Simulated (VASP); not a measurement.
**Co: relaxation of cell and atoms with BLYP**

Co:

```
Co
1.0
     0.00000    2.46343    2.46343
     2.46343    0.00000    2.46343
     2.46343    2.46343    0.00000
Co
2
Direct
  0.12500 0.12500 0.12500
  0.87500 0.87500 0.87500
```

```
Program                : VASP 6.6.1
Task                   : relaxation of cell and atoms
Functional             : BLYP
Potentials or basis    : VASP PAW PBE potentials, release 64 (Co)
Cutoff                 : 600 eV
k mesh                 : 11 × 11 × 11
Occupations            : fermi-dirac, width 0.1 eV
Spin                   : no spin polarisation
Dipole correction      : no
Further INCAR settings : ALGO = Normal; EDIFF = 1e-06; IBRION = 2; EDIFFG = -0.01; NSW = 80; ISIF = 3
```

```
Relaxed volume                         : 15.58 Å³/atom
Relaxed cell                           : a = 3.532 Å, b = 3.532 Å, c = 3.532 Å, α = 60.00°, β = 60.00°, γ = 60.00°
Space group after relaxing (to 0.05 Å) : Fd-3m (No. 227)
Energy gained by relaxing              : 9.6 meV/atom
Ionic steps                            : 3
Pressure after relaxing                : 0.0 GPa
Band gap on the k mesh                 : zero (band 9 reaches 6.67 eV, above the bottom of band 10 at 6.02 eV)
```

Step by step:
```csv
step,energy change (eV),largest force (eV/Å),pressure (GPa),volume (Å³)
1,0.0000,0.0000,5.11,29.90
2,-0.0118,0.0000,-2.77,32.01
3,-0.0193,0.0000,0.02,31.16
```

Final structure:
```
CELL_PARAMETERS angstrom
0.00000 2.49770 2.49770
2.49770 0.00000 2.49770
2.49770 2.49770 0.00000
ATOMIC_POSITIONS crystal
Co 0.12500 0.12500 0.12500
Co 0.87500 0.87500 0.87500
```

Levels at points of the mesh, in eV from the Fermi level:
| k point | band 7 | band 8 | band 9 | band 10 | band 11 | band 12 |
| --- | --- | --- | --- | --- | --- | --- |
| (0.00, 0.00, 0.00) | -0.98 | -0.98 | -0.98 | 0.26 | 0.26 | 12.92 |

Wall time 50 s on 1 thread of Intel Xeon 6975P-C, on a shared host, peak memory 0.18 GiB.

Caveat: the PAW data sets were made with another functional, which shifts forces and pressure a little; the run has no spin polarisation. Spin polarisation is off, so any magnetic state and its effect on volume and gap are missing.
